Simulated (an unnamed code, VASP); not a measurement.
# Two plane-wave programs on HgTe

```
CELL_PARAMETERS angstrom
0.00000 3.18000 3.18000
3.18000 0.00000 3.18000
3.18000 3.18000 0.00000
ATOMIC_POSITIONS crystal
Hg 0.00000 0.00000 0.00000
Te 0.50000 0.50000 0.50000
```

Alike in both runs: task single point; functional HSE06; k mesh 4 × 4 × 4; occupations fermi-dirac, width 0.05 eV; no spin polarisation.

|  | VASP | unnamed code |
| --- | --- | --- |
| version | VASP 6.6.1 | unnamed code |
| potentials or method | VASP PAW PBE potentials, release 64 (Hg, Te) | unnamed-code PAW |
| plane-wave cutoff (eV) | 520 | 420 |
| valence electrons in the cell | 18 | 36 |

|  | VASP | unnamed code | unnamed code less VASP |
| --- | --- | --- | --- |
| gap on the k mesh at the Fermi level (eV) | none | none | - |
| pressure (GPa) | -4.4 | -4.3 | +0.08 |

A gap of «none» marks a metal or a gap that the smearing closes. VASP's potentials hold 18 valence electrons a cell and the unnamed code's 36, so a difference there can come from the potentials and not from the codes.

The k mesh is coarse, so the values compare programs but aren't converged. Spin-orbit coupling is off throughout.

How long it took:

|  | VASP | unnamed code |
| --- | --- | --- |
| wall time | not given | 8.7 s |
| run on | 1 core | 2 threads |
| processor | Intel Xeon Platinum 8488C (Sapphire Rapids) | AMD EPYC 7R13 (Zen 3) |
| GPUs | none | 1 NVIDIA H100 GPU |
| launch command | `mpirun -np 1 vasp_std > vasp.out` | not recorded |

Each run was timed once on a host shared with other jobs, which can slow it. A run may also have computed things that aren't shown. The unnamed code was a development build.
